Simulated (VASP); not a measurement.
## CrBrO: single point with LDA+U

CrBrO:

```xyz
6
Lattice="3.5887 0.0000 0.0000 0.0000 3.4464 0.0000 0.0000 0.0000 7.7386" Properties=species:S:1:pos:R:3 pbc="T T T"
Cr    0.8972    0.8616    0.8185
Cr    2.6915    2.5848    6.9200
O     0.8972    2.5848    7.2383
O     2.6915    0.8616    0.5003
Br    0.8972    2.5848    2.4856
Br    2.6915    0.8616    5.2530
```

| Quantity | Value |
| --- | --- |
| Program | VASP 6.6.1 |
| Task | single point |
| Functional | LDA |
| Potentials or basis | VASP PAW LDA potentials, release 64 (Cr_pv, O, Br) |
| Cutoff | 520 eV |
| k mesh | 5 × 6 × 2 |
| Occupations | fermi-dirac, width 0.1 eV |
| Spin | no spin polarisation |
| Hubbard terms | Cr d U = 4.0 eV |

The pressure is 2.4 GPa. The largest force is 0.225 eV/Å and the band gap on the k mesh is zero (bands 25 and 26 overlap by 1.07 eV).

Forces on the atoms (eV/Å):
```
Cr   0.000  0.000 -0.225
Cr   0.000  0.000  0.225
O    0.000  0.000  0.018
O    0.000  0.000 -0.018
Br   0.000  0.000  0.202
Br   0.000  0.000 -0.202
```

Stress tensor (GPa, compression positive):
```
5.53 0.00 0.00
0.00 0.73 0.00
0.00 0.00 0.91
```

Levels at points of the mesh, in eV from the Fermi level:
```csv
k point,band 23,band 24,band 25,band 26,band 27,band 28,band 29,band 30
"(0.00, 0.00, 0.00)",-1.46,-1.45,-1.42,-0.37,1.31,1.32,1.88,2.02
"(0.00, 0.50, 0.00)",-0.94,-0.94,-0.15,-0.15,0.71,0.71,1.70,1.70
"(0.00, 0.00, 0.50)",-1.46,-1.44,-1.39,-0.37,1.18,1.42,1.81,2.23
"(0.00, 0.50, 0.50)",-0.99,-0.99,-0.13,-0.13,0.69,0.69,1.75,1.75
```

Eigenvalues of the final occupation matrices:
```tsv
site	spin	trace	eigenvalues
site 1 d	1	2.11	0.15 0.21 0.32 0.53 0.90
site 1 d	2	2.11	0.15 0.21 0.32 0.53 0.90
site 2 d	1	2.11	0.15 0.21 0.32 0.53 0.90
site 2 d	2	2.11	0.15 0.21 0.32 0.53 0.90
```

It took 90 s on 1 thread of AMD EPYC 7R13 Processor (Zen 3) (shared host), peak memory 0.18 GiB.

Caveat: the k points lie up to 0.41 Å⁻¹ apart, too coarse for converged energies and pressures of a metal; the run has no spin polarisation; U without spin polarisation on a metal has little footing. Spin polarisation is off, so any magnetic state and its effect on volume and gap are missing.
